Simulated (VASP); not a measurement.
# Hg (P6_3/mmc) in VASP: single point with PBEsol

Aim: the single point of Hg with PBEsol.

Everything below comes from runs of VASP 6.6.1. Logs are shortened: lines on timing, memory, paths and dates and some standing lists are left out, and cuts for length are marked.

## (1) The cell of the first run

It takes space group P6_3/mmc (No. 194, hexagonal). Conventional cell: a = 3.265 Å, b = 3.265 Å, c = 5.164 Å, α = 90.00°, β = 90.00°, γ = 120.00°. Hg (site symmetry -6m2) has 12 Hg at 3.20 to 3.26 Å within 4.2 Å.

## (2) Single point, PBEsol

File INCAR:

```
PREC = Accurate
ENCUT = 500
EDIFF = 1E-6
ISMEAR = 0
SIGMA = 0.1
LREAL = False
LASPH = True
NELM = 120
ALGO = Normal
ISIF = 2
LWAVE = False
LCHARG = False
GGA = PS
NBANDS = 19
GGA_COMPAT = False
```

File KPOINTS:

```
Automatic mesh
0
Gamma
  18 18 8
```

File POSCAR:

```
Hg
1.0
    3.2648731151      0.0000000000      0.0000000000
   -1.6324365576      2.8274630578      0.0000000000
    0.0000000000      0.0000000000      5.1636674592
Hg
2
Direct
    0.3333333333      0.6666666667      0.2500000000
    0.6666666667      0.3333333333      0.7500000000
```

Potentials or basis: VASP PAW PBE potentials, release 64 (Hg).

On the command line:

```
$ cat potpaw_PBE.64/Hg/POTCAR > POTCAR
$ mpirun -np 1 vasp_std > vasp.out
```

OUTCAR:

```text
PREC = Accurate
   ENCUT = 500
   EDIFF = 1E-6
   ISMEAR = 0
   LREAL = False
   LASPH = True
   NELM = 120
   ISIF = 2
   GGA = PS

 ion  position               nearest neighbor table
   1  0.333  0.667  0.250-   2 3.20   2 3.20   2 3.20   2 3.20   2 3.20   2 3.20
   2  0.667  0.333  0.750-   1 3.20   1 3.20   1 3.20   1 3.20   1 3.20   1 3.20

  LATTYP: Found a hexagonal cell.
 ALAT       =     3.2648731151
 C/A-ratio  =     1.5815828907

  Lattice vectors:

 A1 = (   3.2648731151,   0.0000000000,   0.0000000000)
 A2 = (  -1.6324365576,   2.8274630578,   0.0000000000)
 A3 = (   0.0000000000,   0.0000000000,   5.1636674592)

Analysis of symmetry for initial positions (statically):
=====================================================================
 Subroutine PRICEL returns:
 Original cell was already a primitive cell.

 Routine SETGRP: Setting up the symmetry group for a
 hexagonal supercell.

 Subroutine GETGRP returns: Found 24 space group operations
 (whereof 12 operations were pure point group operations)
 out of a pool of 24 trial point group operations.

The static configuration has the point symmetry D_3d.
 The point group associated with its full space group is D_6h.

Analysis of symmetry for dynamics (positions and initial velocities):
=====================================================================
 Subroutine PRICEL returns:
 Original cell was already a primitive cell.

 Routine SETGRP: Setting up the symmetry group for a
 hexagonal supercell.

 Subroutine GETGRP returns: Found 24 space group operations
 (whereof 12 operations were pure point group operations)
 out of a pool of 24 trial point group operations.

The dynamic configuration has the point symmetry D_3d.
 The point group associated with its full space group is D_6h.

 Subroutine INISYM returns: Found 24 space group operations
 (whereof 12 operations are pure point group operations),
 and found     1 'primitive' translations

----------------------------------------------------------------------------------------

                                     Primitive cell

  volume of cell :      47.6674

  direct lattice vectors                    reciprocal lattice vectors
     3.264873115  0.000000000  0.000000000     0.306290617  0.176836970  0.000000000
    -1.632436558  2.827463058  0.000000000     0.000000000  0.353673940  0.000000000
     0.000000000  0.000000000  5.163667459     0.000000000  0.000000000  0.193660806
[... 76 lines left out ...]
   ISTART =      0    job   : 0-new  1-cont  2-samecut
   ICHARG =      2    charge: 1-file 2-atom 10-const
   ISPIN  =      1    spin polarized calculation?
   LNONCOLLINEAR =      F non collinear calculations
   LSORBIT =      F    spin-orbit coupling
   LASPH  =      T    aspherical Exc in radial PAW
   ENCUT  =  500.0 eV  36.75 Ry    6.06 a.u.   5.95  5.95  9.41*2*pi/ulx,y,z
   NELM   =    120;   NELMIN=  2; NELMDL= -5     # of ELM steps
   EDIFF  = 0.1E-05   stopping-criterion for ELM
   LREAL  =      F    real-space projection
   EDIFFG = 0.1E-04   stopping-criterion for IOM
   NSW    =      0    number of steps for IOM
   IBRION =     -1    ionic relax: 0-MD 1-quasi-New 2-CG
   NFREE  =      0    steps in history (QN), initial steepest desc. (CG)
   ISIF   =      2    stress and relaxation
   ISYM   =      2    0-nonsym 1-usesym 2-fastsym
   POTIM  = 0.5000    time-step for ionic-motion
   TEBEG  =    0.0;   TEEND  =   0.0 temperature during run
   PSTRESS=    0.0 pullay stress
   NELECT =      24.0000    total number of electrons
   NUPDOWN=      -1.0000    fix difference up-down
   EMIN   =  10.00;   EMAX   =-10.00  energy-range for DOS
   EFERMI =   0.00;   METHOD = LEGACY
   ISMEAR =     0;   SIGMA  =   0.10  broadening in eV -4-tet -1-fermi 0-gaus
   EFERMI_NEDOS =   21; number of points for ismear=-14 and -15
   IALGO  =     38    algorithm
   IMIX   =      4    mixing-type and parameters
     AMIX     =   0.40;   BMIX     =  1.00
     AMIX_MAG =   1.60;   BMIX_MAG =  1.00
  volume/ion in A,a.u.               =      23.83       160.84
  Fermi-wavevector in a.u.,A,eV,Ry     =   1.302381  2.461143 23.078154  1.696196
  Thomas-Fermi vector in A             =   2.433453
   LORBIT       =      0    0 simple, 1 ext, 2 COOP (PROOUT), +10 PAW based schemes
   GGA     = PS    functional components
   LHFCALC =     F    Hartree Fock is set to
   AEXX    =    0.0000 exact exchange contribution
   IVDW    =     0    specifies the selected vdW correction
   LEPSILON=     F    determine dielectric tensor
   LRPA    =     F    only Hartree local field effects (RPA)
 non-spin polarized calculation
 Gauss-broadening in eV      SIGMA  =   0.10
  energy-cutoff  :      500.00
  volume of cell :       47.67
 maximum number of plane-waves:      1236
 NGX is ok and might be reduce to    24
   NGX = 11   NGY = 11   NGZ = 19

 number of electron      23.9999992 magnetization

 Free energy of the ion-electron system (eV)
  ---------------------------------------------------
  ext. energy  EPLUGINS =         0.00000000
  ---------------------------------------------------
  free energy    TOTEN  =        -1.09053744 eV

  energy without entropy =       -1.08743914  energy(sigma->0) =       -1.08898829

 E-fermi :   2.2707     XC(G=0): -10.9955

 val. band max:        2.2632570080   @ k =   0.3333  -0.0000   0.0000
 cond. band min:       2.2930303823   @ k =   0.3333   0.1111   0.0000
 fundamental gap:      0.0297733743
 Fermi energy:         2.2706567087

 k-point     1 :       0.0000    0.0000    0.0000
  band No.  band energies     occupation
      1      -6.5453      2.00000
      2      -5.4152      2.00000
      3      -4.3870      2.00000
      4      -4.3870      2.00000
      5      -4.3788      2.00000
      6      -4.2375      2.00000
[... 505 lines left out ...]
      6      -4.0516      2.00000
[... 11 lines left out ...]
     18      13.2846      0.00000
     19      14.2108      0.00000

 [... further k-points ...]
[... 5 lines left out ...]
  --------------------------------------------------------------------------------------
  -------------------------------------------------------------------------------------
  Total        0.0765830      0.0765830      0.1093758     -0.0000000     -0.0000000      0.0000000
  in kB        2.5740764      2.5740764      3.6762948     -0.0000000     -0.0000000      0.0000000
  external PRESSURE =       2.9414825 kB  Pullay stress =       0.0000000 kB

 VOLUME and BASIS-vectors are now :
 -----------------------------------------------------------------------------
  energy-cutoff  :      500.00
  volume of cell :       47.67
      direct lattice vectors                 reciprocal lattice vectors
     3.264873115  0.000000000  0.000000000     0.306290617  0.176836970  0.000000000
    -1.632436558  2.827463058  0.000000000     0.000000000  0.353673940  0.000000000
     0.000000000  0.000000000  5.163667459     0.000000000  0.000000000  0.193660806

 POSITION                                       TOTAL-FORCE (eV/Angst)
 -----------------------------------------------------------------------------------
     -0.00000      1.88498      1.29092        -0.000000      0.000000      0.000000
      1.63244      0.94249      3.87275         0.000000     -0.000000      0.000000
 -----------------------------------------------------------------------------------
    total drift:                               -0.000000      0.000000     -0.000000

  FREE ENERGIE OF THE ION-ELECTRON SYSTEM (eV)
  ---------------------------------------------------
  free  energy   TOTEN  =        -1.0905374428 eV

  energy  without entropy=       -1.0874391389  energy(sigma->0) =       -1.08898829
```

Run time: 32 s. Hardware: 1 thread of Intel Xeon 6975P-C (Granite Rapids), shared host; peak memory 0.25 GiB.

What came out:

```
Free energy            : -1.0905 eV
Pressure               : 0.3 GPa
Band gap on the k mesh : zero (band 12 reaches 2.54 eV, above the bottom of band 13 at 1.19 eV)
```

Stress tensor (GPa, compression positive):
```
0.26 0.00 0.00
0.00 0.26 0.00
0.00 0.00 0.37
```

Caveat: the PAW data sets were made with another functional, which shifts forces and pressure a little; spin-orbit coupling is left out, which moves the levels of the heavy elements.
